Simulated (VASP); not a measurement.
PbO2:

```xyz
6
Lattice="4.9950 0.0000 0.0000 0.0000 4.9950 0.0000 0.0000 0.0000 3.4090" Properties=species:S:1:pos:R:3 pbc="T T T"
Pb    0.0000    0.0000    0.0000
Pb    2.4975    2.4975    1.7045
O     1.5356    1.5356    0.0000
O     0.9619    4.0331    1.7045
O     4.0331    0.9619    1.7045
O     3.4594    3.4594    0.0000
```

| Property | Result |
| --- | --- |
| Program | VASP 6.6.1 |
| Task | relaxation of cell and atoms |
| Functional | PBE |
| Potentials or basis | VASP PAW PBE potentials, release 64 (Pb_d, O) |
| Cutoff | 600 eV |
| k mesh | 4 × 4 × 6 |
| Occupations | gaussian, width 0.1 eV |
| Spin | no spin polarisation |

At the start: pressure 5.8 GPa; volume 14.18 Å³/atom.

Task: Where does the relaxation end?

Result: Over 5 steps the energy falls by 10.6 meV/atom and the volume is 14.77 Å³/atom (+4.2 %); space group P4_2/mnm (No. 136, to 0.1 Å) before and after.

Step by step:
```tsv
step	energy change (eV)	largest force (eV/Å)	pressure (GPa)	volume (Å³)
1	0.0000	0.0517	5.81	85.05
2	-0.0262	0.1409	-3.69	91.53
3	-0.0625	0.0670	0.04	88.62
4	-0.0624	0.0649	0.15	88.54
5	-0.0637	0.0267	0.12	88.65
```

Final structure:
```
CELL_PARAMETERS angstrom
5.06414 0.00000 0.00000
0.00000 5.06414 0.00000
0.00000 0.00000 3.45674
ATOMIC_POSITIONS crystal
Pb 0.00000 0.00000 0.00000
Pb 0.50000 0.50000 0.50000
O 0.30763 0.30763 0.00000
O 0.19237 0.80763 0.50000
O 0.80763 0.19237 0.50000
O 0.69237 0.69237 0.00000
```

Timing: the PBE cell relaxation behind this (6 atoms in its input) took 6.5 min on one MPI rank of Intel Xeon 8259CL. Launch command: `mpirun -np 1 vasp_std > vasp.out`. The host was shared with other jobs.
